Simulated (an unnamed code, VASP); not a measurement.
# One calculation of Zr, two programs

Contents of INCAR:

```
SYSTEM = Zr
PREC = Accurate
ENCUT = 520
EDIFF = 1E-7
ISMEAR = -1
SIGMA = 0.1
LREAL = .FALSE.
LASPH = .TRUE.
NELM = 80
ALGO = Normal
ISIF = 2
LWAVE = .FALSE.
LCHARG = .TRUE.
GGA = CA
LELF = .TRUE.
LVHAR = .TRUE.
NBANDS = 19
```

The input KPOINTS:

```
Automatic mesh
0
G
  13 13 7
  0 0 0
```

POSCAR

```
Zr
1.0
   -1.6671670106      2.0270172909      1.4844000836
    2.0270172909     -1.6671670106      1.4844000836
    3.3972425601      3.3972425601     -0.8253336362
Zr
2
Direct
    0.0409320301      0.9590679699      1.0000000000
    0.7090679699      0.2909320301      0.5000000000
```

Input for the unnamed code:

```yaml
crystal:
  lattice:
    - [-1.6671670106, 2.0270172909, 1.4844000836]
    - [2.0270172909, -1.6671670106, 1.4844000836]
    - [3.3972425601, 3.3972425601, -0.8253336362]
  atoms:
    - { symbol: Zr, position: [0.0409320301, 0.9590679699, 1.0] }
    - { symbol: Zr, position: [0.7090679699, 0.2909320301, 0.5] }
hamiltonian:
  xc: lda
  pseudopotentials:
    kind: paw
    paw:
      Zr: "pseudopotentials/Zr.paw"
basis:
  ecutwfc: 420
  fft_grid_basis: typed
kpoints:
  mp_grid: { grid: [13, 13, 7], shift: [0, 0, 0] }
magnetization:
  spin_polarized: false
scf:
  occupations: { method: fermi_dirac, width: 0.1 }
  lower_state_search: "off"
output:
  stress: true
  write_density: true
  write_potential: true
  elf: true
  volumetric_format: npy
```

Alike in both runs: task single point; functional LDA; k mesh 13 × 13 × 7; occupations fermi-dirac, width 0.1 eV; no spin polarisation.

```csv
,VASP,unnamed code
version,VASP 6.6.1,unnamed code
potentials or method,"VASP PAW LDA potentials, release 64 (Zr_sv), cutoff 520 eV","plane waves (420 eV) with PAW, scalar-relativistic"
valence electrons in the cell,24,24
```

|  | VASP | unnamed code | unnamed code less VASP |
| --- | --- | --- | --- |
| pressure (GPa) | 16.4 | 16.2 | -0.14 |
| traceless stress, the component that is largest in VASP (GPa) | 1.32 | 1.28 | -0.038 |

LDA's correlation is that of Perdew and Zunger in VASP and of Perdew and Wang (1992) in the unnamed code.

Time and hardware:

|  | unnamed code | VASP |
| --- | --- | --- |
| wall time | 5.7 s | not given |
| run on | 2 threads | 1 core |
| processor | Arm Neoverse V2 | Intel Xeon 8259CL |
| launch command | not recorded | `mpirun -np 1 vasp_std > vasp.out` |

Each time is that of a single run on a host shared with other jobs, which can slow it. A time includes anything else that the run computed. The unnamed code was a development build. These times show the scale of the cost.
